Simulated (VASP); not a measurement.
Write the native input for VASP 6.6.1 that does the following.

* Task: single point
* Functional: PBE
* Potentials or basis: VASP PAW PBE potentials, release 64 (Li_sv, Ge_d, N)
* Cutoff: 750 eV
* k mesh: 3 × 3 × 3
* Occupations: gaussian, width 0.15 eV
* Spin: no spin polarisation
* Dipole correction: no
* Further INCAR settings: ALGO = Normal; EDIFF = 1e-06; NBANDS = 27

The structure of Li4GeN2 lies in POSCAR:

```
Li4GeN2
1.0
   -3.0538888798      3.0538888798      3.1029519984
    3.0538888798     -3.0538888798      3.1029519984
    3.0538888798      3.0538888798     -3.1029519984
Li Ge N
4 1 2
Direct
    0.5071996453      1.0071996453      1.0143992906
   -0.0071996453      0.4928003547     -0.0143992906
   -0.0071996453      1.0071996453      0.5000000000
    0.5071996453      0.4928003547      0.5000000000
    0.5000000000      0.5000000000      0.0000000000
    0.8467173404      0.3467173404      0.5000000000
    0.6532826596      0.1532826596      0.5000000000
```

The cell was generated, and may not be a known phase.

These files were run (other wordings do the same):

INCAR

```
SYSTEM = Li4GeN2
PREC = Accurate ; ENCUT = 750
EDIFF = 1E-6 ; ISMEAR = 0
SIGMA = 0.15 ; LREAL = .FALSE.
LASPH = .TRUE. ; NELM = 120
ALGO = Normal ; ISIF = 2
LWAVE = .FALSE. ; LCHARG = .TRUE.
GGA = PE ; LELF = .TRUE.
LVHAR = .TRUE. ; NBANDS = 27
GGA_COMPAT = .FALSE.
```

KPOINTS

```
Automatic mesh
0
G
  3 3 3
  0 0 0
```

Potentials or basis: VASP PAW PBE potentials, release 64 (Li_sv, Ge_d, N).

Run with:

```console
$ cat potpaw_PBE.64/Li_sv/POTCAR potpaw_PBE.64/Ge_d/POTCAR potpaw_PBE.64/N/POTCAR > POTCAR
$ mpirun -np 1 vasp_std > vasp.out
```

Results of the run:

| Property | Result |
| --- | --- |
| Pressure | 0.2 GPa |
| Largest force | 0.492 eV/Å |
| Band gap on the k mesh | 0.48 eV (least direct gap 0.53 eV) |

Caveat: the k points lie up to 0.48 Å⁻¹ apart; the standard files for N, O and F lose accuracy on very short bonds.

Wall time 52 s on 1 thread of Intel(R) Xeon(R) Processor (Emerald Rapids) (shared host), peak memory 0.32 GiB.
